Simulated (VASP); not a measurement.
A run of VASP 6.6.1 is set up as follows.

The input INCAR:

```
SYSTEM = Pd
PREC = Accurate
ENCUT = 520
EDIFF = 1E-6
ISMEAR = -1
SIGMA = 0.08
LREAL = .False.
LASPH = .True.
NELM = 80
ALGO = Normal
ISIF = 2
LWAVE = .False.
LCHARG = .False.
LDIPOL = .True.
IDIPOL = 3
DIPOL = 0.5 0.5 0.500
GGA = PE
IBRION = 2
NSW = 32
EDIFFG = -0.01
```

KPOINTS

```
regular mesh
0
Gamma
  17 17 1
  0 0 0
```

Contents of POSCAR:

```
Pd
1.0
    2.7896894615      0.0000000000      0.0000000000
   -1.3948447308      2.4159419423      0.0000000000
    0.0000000000      0.0000000000     20.5555000000
Pd
3
Direct
    0.1666666667      0.3333333333      0.3894152467
    0.5000000000      1.0000000000      0.5000000027
    0.8333333333      0.6666666667      0.6105847502
```

Potentials or basis: VASP PAW PBE potentials, release 64 (Pd).

The run is started by

```sh
$ cat potpaw_PBE.64/Pd/POTCAR > POTCAR
$ mpirun -np 1 vasp_std > vasp.out
```

Q: Estimate the energy gained by relaxing.

A: 0.0 meV/atom.

Q: Estimate the band gap on the k mesh.

A: Zero (bands 15 and 16 overlap by 0.83 eV).

Final structure:
```xyz
3
Lattice="2.7897 0.0000 0.0000 -1.3948 2.4159 0.0000 0.0000 0.0000 20.5555" Properties=species:S:1:pos:R:3 pbc="T T T"
Pd    0.0000    0.8053    8.0076
Pd    1.3948    0.0000   10.2777
Pd    1.3948    1.6106   12.5479
```

Run time: the PBE relaxation behind this (3 atoms in its input) took 3.5 min (wall time) on one MPI rank of Intel Xeon Platinum 8488C (Sapphire Rapids). The host was shared, so the time is rough.
